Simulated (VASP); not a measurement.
# Pd (P6/mmm) in VASP: further runs

Runs on Pd. Level: PBE. Tasks: relaxation of shape and atoms at fixed volume.

Everything below comes from runs of VASP 6.6.1. Logs are shortened: lines on timing, memory, paths and dates and some standing lists are left out, and cuts for length are marked.

### 1 The cell of the first run

Symmetry: P6/mmm, No. 191, hexagonal system. The conventional cell has a = 2.167 Å, b = 2.167 Å, c = 2.124 Å, α = 90.00°, β = 90.00°, γ = 120.00°. Pd (site symmetry 6/mmm) has 8 Pd at 2.12 to 2.17 Å within 2.8 Å.

This isn't the form of Pd at room conditions, which is fcc.

### 2 Relaxation of shape and atoms at fixed volume, PBE

Input file INCAR:

```
  ALGO = Normal
  EDIFF = 1E-7
  EDIFFG = -0.005
  ENCUT = 500
  GGA = PE
  GGA_COMPAT = False
  IBRION = 2
  ISIF = 4
  ISMEAR = -1
  LASPH = True
  LCHARG = False
  LREAL = False
  LWAVE = False
  NELM = 120
  NELMIN = 4
  NSW = 50
  PREC = Accurate
  SIGMA = 0.08
```

Input file KPOINTS:

```
k-points
0
Gamma
  16 16 15
```

Input file POSCAR:

```
Pd
1.0
    2.1673422174      0.0000000000      0.0000000000
   -1.0836711087      1.8769734190      0.0000000000
    0.0000000000      0.0000000000      2.1237100894
Pd
1
Direct
    0.0000000000      0.0000000000      0.0000000000
```

Potentials or basis: VASP PAW PBE potentials, release 64 (Pd).

Launch:

```
cat potpaw_PBE.64/Pd/POTCAR > POTCAR
mpirun -np 1 vasp_std > vasp.out
```

OUTCAR:

```text
EDIFF = 1E-7
   EDIFFG = -0.005
   ENCUT = 500
   GGA = PE
   IBRION = 2
   ISIF = 4
   ISMEAR = -1
   LASPH = True
   LREAL = False
   NELM = 120
   NELMIN = 4
   NSW = 50
   PREC = Accurate

 ion  position               nearest neighbor table
   1  0.000  0.000  0.000-

  LATTYP: Found a hexagonal cell.
 ALAT       =     2.1673422174
 C/A-ratio  =     0.9798683717

  Lattice vectors:

 A1 = (   2.1673422174,   0.0000000000,   0.0000000000)
 A2 = (  -1.0836711087,   1.8769734190,   0.0000000000)
 A3 = (   0.0000000000,   0.0000000000,   2.1237100894)

Analysis of symmetry for initial positions (statically):
=====================================================================
 Subroutine PRICEL returns:
 Original cell was already a primitive cell.

 Routine SETGRP: Setting up the symmetry group for a
 hexagonal supercell.

 Subroutine GETGRP returns: Found 24 space group operations
 (whereof 24 operations were pure point group operations)
 out of a pool of 24 trial point group operations.

The static configuration has the point symmetry D_6h.

Analysis of symmetry for dynamics (positions and initial velocities):
=====================================================================
 Subroutine PRICEL returns:
 Original cell was already a primitive cell.

 Routine SETGRP: Setting up the symmetry group for a
 hexagonal supercell.

 Subroutine GETGRP returns: Found 24 space group operations
 (whereof 24 operations were pure point group operations)
 out of a pool of 24 trial point group operations.

The dynamic configuration has the point symmetry D_6h.

 Subroutine INISYM returns: Found 24 space group operations
 (whereof 24 operations are pure point group operations),
 and found     1 'primitive' translations

----------------------------------------------------------------------------------------

                                     Primitive cell

  volume of cell :       8.6393

  direct lattice vectors                    reciprocal lattice vectors
     2.167342217  0.000000000  0.000000000     0.461394602  0.266386298  0.000000000
    -1.083671109  1.876973419  0.000000000     0.000000000  0.532772595  0.000000000
     0.000000000  0.000000000  2.123710089     0.000000000  0.000000000  0.470874064

  length of vectors
     2.167342217  2.167342217  2.123710089     0.532772595  0.532772595  0.470874064

  position of ions in fractional coordinates (direct lattice)
     0.000000000  0.000000000  0.000000000

  ion indices of the primitive-cell ions
   primitive index   ion index
                 1           1

----------------------------------------------------------------------------------------

 KPOINTS: k-points

Automatic generation of k-mesh.
 Grid dimensions read from file:
 generate k-points for:   16   16   15

 Generating k-lattice:

  Cartesian coordinates                     Fractional coordinates (reciprocal lattice)
     0.028837163  0.016649144  0.000000000     0.062500000  0.000000000  0.000000000
     0.000000000  0.033298287  0.000000000     0.000000000  0.062500000  0.000000000
     0.000000000  0.000000000  0.031391604     0.000000000  0.000000000  0.066666667

  Length of vectors
     0.033298287  0.033298287  0.031391604

  Shift w.r.t. Gamma in fractional coordinates (k-lattice)
     0.000000000  0.000000000  0.000000000

 Subroutine IBZKPT returns following result:
 ===========================================

 Found    240 irreducible k-points:

 Following reciprocal coordinates:
            Coordinates               Weight
  0.000000  0.000000  0.000000      1.000000
  0.062500  0.000000  0.000000      6.000000
  0.125000  0.000000  0.000000      6.000000
  0.187500  0.000000  0.000000      6.000000
  0.250000  0.000000  0.000000      6.000000
  0.312500  0.000000  0.000000      6.000000
[... 16 lines left out ...]
  0.187500  0.187500  0.000000      6.000000
  0.250000  0.187500  0.000000     12.000000
 [... further k-points ...]
   k-points           NKPTS =    240   k-points in BZ     NKDIM =    240   number of bands    NBANDS=      9
   number of dos      NEDOS =    301   number of ions     NIONS =      1
   total plane-waves  NPLWV =   4096
   dimension x,y,z NGX =    16 NGY =   16 NGZ =   16
   dimension x,y,z NGXF=    32 NGYF=   32 NGZF=   32
   ions per type =               1
   NGX,Y,Z   is equivalent  to a cutoff of  12.27, 12.27, 12.52 a.u.
   NGXF,Y,Z  is equivalent  to a cutoff of  24.55, 24.55, 25.05 a.u.
 SYSTEM =  unknown system
   PREC   = accura    normal or accurate (medium, high low for compatibility)
   ISTART =      0    job   : 0-new  1-cont  2-samecut
   ICHARG =      2    charge: 1-file 2-atom 10-const
   ISPIN  =      1    spin polarized calculation?
   LNONCOLLINEAR =      F non collinear calculations
   LSORBIT =      F    spin-orbit coupling
   LASPH  =      T    aspherical Exc in radial PAW
   ENCUT  =  500.0 eV  36.75 Ry    6.06 a.u.   3.95  3.95  3.87*2*pi/ulx,y,z
   NELM   =    120;   NELMIN=  4; NELMDL= -5     # of ELM steps
   EDIFF  = 0.1E-06   stopping-criterion for ELM
   LREAL  =      F    real-space projection
   EDIFFG = -.5E-02   stopping-criterion for IOM
   NSW    =     50    number of steps for IOM
   IBRION =      2    ionic relax: 0-MD 1-quasi-New 2-CG
   NFREE  =      1    steps in history (QN), initial steepest desc. (CG)
   ISIF   =      4    stress and relaxation
   ISYM   =      2    0-nonsym 1-usesym 2-fastsym
   POTIM  = 0.5000    time-step for ionic-motion
   TEBEG  =    0.0;   TEEND  =   0.0 temperature during run
   PSTRESS=    0.0 pullay stress
   NELECT =      10.0000    total number of electrons
   NUPDOWN=      -1.0000    fix difference up-down
   EMIN   =  10.00;   EMAX   =-10.00  energy-range for DOS
   EFERMI =   0.00;   METHOD = LEGACY
   ISMEAR =    -1;   SIGMA  =   0.08  broadening in eV -4-tet -1-fermi 0-gaus
   EFERMI_NEDOS =   21; number of points for ismear=-14 and -15
   IALGO  =     38    algorithm
   IMIX   =      4    mixing-type and parameters
     AMIX     =   0.40;   BMIX     =  1.00
     AMIX_MAG =   1.60;   BMIX_MAG =  1.00
  volume/ion in A,a.u.               =       8.64        58.30
  Fermi-wavevector in a.u.,A,eV,Ry     =   1.718889  3.248230 40.199503  2.954580
  Thomas-Fermi vector in A             =   2.795618
   LORBIT       =      0    0 simple, 1 ext, 2 COOP (PROOUT), +10 PAW based schemes
   GGA     = PE    functional components
   LHFCALC =     F    Hartree Fock is set to
   AEXX    =    0.0000 exact exchange contribution
   IVDW    =     0    specifies the selected vdW correction
   LEPSILON=     F    determine dielectric tensor
   LRPA    =     F    only Hartree local field effects (RPA)
 conjugate gradient relaxation of ions
 non-spin polarized calculation
  energy-cutoff  :      500.00
  volume of cell :        8.64
 maximum number of plane-waves:       230
 NGX is ok and might be reduce to    16

--------------------------------------- Ionic step        1  -------------------------------------------

 number of electron      10.0000001 magnetization

 Free energy of the ion-electron system (eV)
  ---------------------------------------------------
  ext. energy  EPLUGINS =         0.00000000
  ---------------------------------------------------
  free energy    TOTEN  =         1.58167784 eV

  energy without entropy =        1.59269163  energy(sigma->0) =        1.58718474

------------------------ aborting loop because EDIFF is reached ----------------------------------------

  FORCE on cell =-STRESS in cart. coord.  units (eV):
  Direction    XX          YY          ZZ          XY          YZ          ZX
  --------------------------------------------------------------------------------------
  -------------------------------------------------------------------------------------
  Total       28.6314801     28.6314801     24.0515245      0.0000000     -0.0000000      0.0000000
  in kB     5309.7434614   5309.7434617   4460.3850188      0.0000000     -0.0000000      0.0000000
  external PRESSURE =    5026.6239806 kB  Pullay stress =       0.0000000 kB
[... 88 lines left out ...]
  FREE ENERGIE OF THE ION-ELECTRON SYSTEM (eV)
  ---------------------------------------------------
  free  energy   TOTEN  =         1.5414197088 eV

  energy  without entropy=        1.5518778097  energy(sigma->0) =        1.54664876

[... ionic steps 4 to 14 ...]

--------------------------------------- Ionic step       15  -------------------------------------------

 number of electron       9.9999999 magnetization

------------------------ aborting loop because EDIFF is reached ----------------------------------------

  FORCE on cell =-STRESS in cart. coord.  units (eV):
  Direction    XX          YY          ZZ          XY          YZ          ZX
  --------------------------------------------------------------------------------------
  -------------------------------------------------------------------------------------
  Total       26.9294712     26.9294712     26.9188789      0.0000000     -0.0000000      0.0000000
  in kB     4994.1037951   4994.1037977   4992.1394456      0.0000000     -0.0000000      0.0000000
  external PRESSURE =    4993.4490128 kB  Pullay stress =       0.0000000 kB
[... 55 lines left out ...]
  energy  without entropy=        1.5509213243  energy(sigma->0) =        1.54569955

--------------------------------------- Ionic step       17  -------------------------------------------

 number of electron       9.9999999 magnetization

 Free energy of the ion-electron system (eV)
  ---------------------------------------------------
  ext. energy  EPLUGINS =         0.00000000
  ---------------------------------------------------
  free energy    TOTEN  =         1.54047769 eV

  energy without entropy =        1.55092123  energy(sigma->0) =        1.54569946

 E-fermi :  22.5252     XC(G=0): -16.7044

 val. band max:       22.5201187806   @ k =   0.4375   0.0000   0.0667
 cond. band min:      22.5554804752   @ k =   0.2500   0.0625   0.2667
 fundamental gap:      0.0353616945
 Fermi energy:        22.5252108506

 k-point     1 :       0.0000    0.0000    0.0000
  band No.  band energies     occupation
      1      10.2952      2.00000
      2      10.6155      2.00000
      3      15.4701      2.00000
      4      15.4701      2.00000
      5      22.9750      0.00721
      6      22.9750      0.00721
      7      38.0293      0.00000
      8      42.8712      0.00000
      9      45.9107      0.00000
[... 265 lines left out ...]
 k-point    24 :       0.2500    0.1875    0.0000
  band No.  band energies     occupation
      1      12.5364      2.00000
      2      12.8920      2.00000
      3      15.8495      2.00000
      4      18.9936      2.00000
      5      21.3051      2.00000
      6      24.5200      0.00000
      7      37.5000      0.00000
      8      38.6902      0.00000
      9      45.9904      0.00000

 [... further k-points ...]

------------------------ aborting loop because EDIFF is reached ----------------------------------------

  FORCE on cell =-STRESS in cart. coord.  units (eV):
  Direction    XX          YY          ZZ          XY          YZ          ZX
  --------------------------------------------------------------------------------------
  -------------------------------------------------------------------------------------
  Total       26.9279536     26.9279536     26.9215966     -0.0000000     -0.0000000      0.0000000
  in kB     4993.8223635   4993.8223664   4992.6434501     -0.0000000     -0.0000000      0.0000000
  external PRESSURE =    4993.4293933 kB  Pullay stress =       0.0000000 kB
[... 16 lines left out ...]
  FREE ENERGIE OF THE ION-ELECTRON SYSTEM (eV)
  ---------------------------------------------------
  free  energy   TOTEN  =         1.5404776894 eV

  energy  without entropy=        1.5509212293  energy(sigma->0) =        1.54569946

 reached required accuracy - stopping structural energy minimisation
```

It took 2 min on 1 thread of Intel Xeon 8259CL, shared host; peak memory 0.14 GiB.

What came out:

- Free energy: 1.5405 eV
- Pressure after relaxing: 499.3 GPa
- Band gap on the k mesh: zero (bands 5 and 6 overlap by 6.20 eV)

Stress tensor (GPa, compression positive):
```
499.38   0.00   0.00
  0.00 499.38   0.00
  0.00   0.00 499.26
```

Final structure:
```
CELL_PARAMETERS angstrom
2.18682 0.00000 0.00000
-1.09341 1.89384 0.00000
0.00000 0.00000 2.08605
ATOMIC_POSITIONS crystal
Pd 0.00000 0.00000 0.00000
```

(Part 1 of 2 ends here.)

The gap in the log of VASP goes by the Fermi energy; the results here count the filled bands.